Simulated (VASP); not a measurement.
Here is a VASP 6.6.1 calculation.

File INCAR:

```
ALGO     = Normal         # electronic algorithm
EDIFF    = 1E-8           # SCF threshold, eV
ENCUT    = 520            # plane-wave cutoff, eV
GGA      = PS             # functional
GGA_COMPAT= F            
ISIF     = 2              # what is computed and relaxed
ISMEAR   = -1             # smearing method
LASPH    = T              # aspherical terms in the spheres
LCHARG   = F              # write CHGCAR
LEFG     = T            
LREAL    = F              # projectors in reciprocal space
LWAVE    = F              # write WAVECAR
NBANDS   = 16             # bands
NELM     = 120            # most SCF steps
PREC     = Accurate       # precision mode
SIGMA    = 0.03           # smearing width, eV
```

KPOINTS

```
k-points
0
Gamma
  11 11 4
```

The input POSCAR:

```
BN
1.0
    2.5039917043      0.0000000000      0.0000000000
   -1.2519958522      2.1685204268      0.0000000000
    0.0000000000      0.0000000000      6.5279760000
B N
2 2
Direct
    0.3333333333      0.6666666667      0.2500000000
    0.6666666667      0.3333333333      0.7500000000
    0.3333333333      0.6666666667      0.7500000000
    0.6666666667      0.3333333333      0.2500000000
```

Potentials or basis: VASP PAW PBE potentials, release 64 (B, N).

Launch:

```sh
$ cat potpaw_PBE.64/B/POTCAR potpaw_PBE.64/N/POTCAR > POTCAR
$ mpirun -np 1 vasp_std > vasp.out
```

(1) Predict the pressure.

(2) Estimate the band gap on the k mesh.

## Answers

(1) 0.9 GPa.

(2) 4.20 eV (least direct gap 4.54 eV).

Caveat: the cell differs from its parent crystal (zz strain of -2 %); without QUAD_EFG the Cq values of the log hold for a quadrupole moment of 1 mb, not for the nuclei; the PAW data sets were made with another functional, which shifts forces and pressure a little; this functional lacks dispersion, which binds layers or chains, so the pressure and a relaxed spacing across them are unreliable.

Time and hardware: the VASP run behind this (4 atoms in its input) took 24 s of wall time on one MPI rank of Intel Xeon Platinum 8375C (Ice Lake). The host was shared with other jobs, which can slow a run.
